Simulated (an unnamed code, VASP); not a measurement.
**WSeS in VASP and in the unnamed code**

The input INCAR:

```
SYSTEM = WSeS
  PREC = Accurate
  ENCUT = 400
  EDIFF = 1E-6
  ISMEAR = 0
  SIGMA = 0.05
  LREAL = .FALSE.
  LASPH = .TRUE.
  NELM = 120
  ALGO = Normal
  ISIF = 2
  LWAVE = .FALSE.
  LCHARG = .FALSE.
  LDIPOL = .TRUE.
  IDIPOL = 3
  DIPOL = 0.5 0.5 0.391
  GGA = PE
  IVDW = 12
  NBANDS = 35
  GGA_COMPAT = .FALSE.
  NELMDL = -8
```

File KPOINTS:

```
Automatic mesh
0
G
  9 9 1
  0 0 0
```

The input POSCAR:

```
WSeS
1.0
    3.2215140544      0.0000000000      0.0000000000
   -1.6107570272      2.7899130098      0.0000000000
    0.0000000000      0.0000000000     24.0220193920
W S Se
2 2 2
Direct
    0.0000000000      0.0000000000      0.2588655007
    1.0000000000      1.5000000000      0.5286600417
    0.3333333333      0.6666666667      0.3230789872
    0.6666666667      0.8333333333      0.5928735282
    0.3333333333      0.6666666667      0.1873281312
    0.6666666667      0.8333333333      0.4571226722
```

Input for the unnamed code:

```yaml
crystal:
  lattice:
    - [3.2215140544, 0.0, 0.0]
    - [-1.6107570272, 2.7899130098, 0.0]
    - [0.0, 0.0, 24.022019392]
  atoms:
    - { symbol: W, position: [0.0, 0.0, 0.2588655007] }
    - { symbol: S, position: [0.3333333333, 0.6666666667, 0.3230789872] }
    - { symbol: Se, position: [0.3333333333, 0.6666666667, 0.1873281312] }
    - { symbol: W, position: [1.0, 1.5, 0.5286600417] }
    - { symbol: S, position: [0.6666666667, 0.8333333333, 0.5928735282] }
    - { symbol: Se, position: [0.6666666667, 0.8333333333, 0.4571226722] }
basis:
  ecutwfc: 420
kpoints:
  mp_grid: { grid: [9, 9, 1] }
hamiltonian:
  xc: pbe
  dispersion: d3bj
scf:
  occupations: { method: gaussian, width: 0.05 }
output:
  forces: true
  eigenvalues: true
efield:
  axis: 3
  dipole_correction: true
  ramp_width: 0.04
```

Alike in both runs: task single point; functional PBE; dispersion D3(BJ); k mesh 9 × 9 × 1; occupations gaussian, width 0.05 eV; no spin polarisation.

|  | VASP | unnamed code |
| --- | --- | --- |
| version | VASP 6.6.1 | unnamed code |
| potentials or method | VASP PAW PBE potentials, release 64 (W_sv, S, Se), cutoff 400 eV | scalar-relativistic, plane waves, PAW |
| valence electrons in the cell | 52 | 72 |

The unnamed code gave:

- gap on the k mesh at the Fermi level (eV): 1.12
- least direct gap on the mesh (eV): 1.16
- rms of the force components (eV/Å): 0.040

Question: Which values does VASP return?

Answer: gap on the k mesh at the Fermi level (eV): 1.15; least direct gap on the mesh (eV): 1.18; rms of the force components (eV/Å): 0.040.

VASP's potentials hold 52 valence electrons a cell and the unnamed code's 72, so a difference there can come from the potentials and not from the codes.

Neither program's run includes spin-orbit coupling.

How long it took:

- unnamed code: 13 s of wall time on 1 thread of an Intel Xeon 6975P-C (Granite Rapids), started by `dft run input.yaml --threads 1 --pin off --max-ram 3072MiB --backend cpu --events-out ev --progress --plain --runs-dir out`.

Each run was timed once on a shared host, so it is rough. A run may also have computed things that aren't shown. The unnamed code was a development build. These times show the scale of the cost.
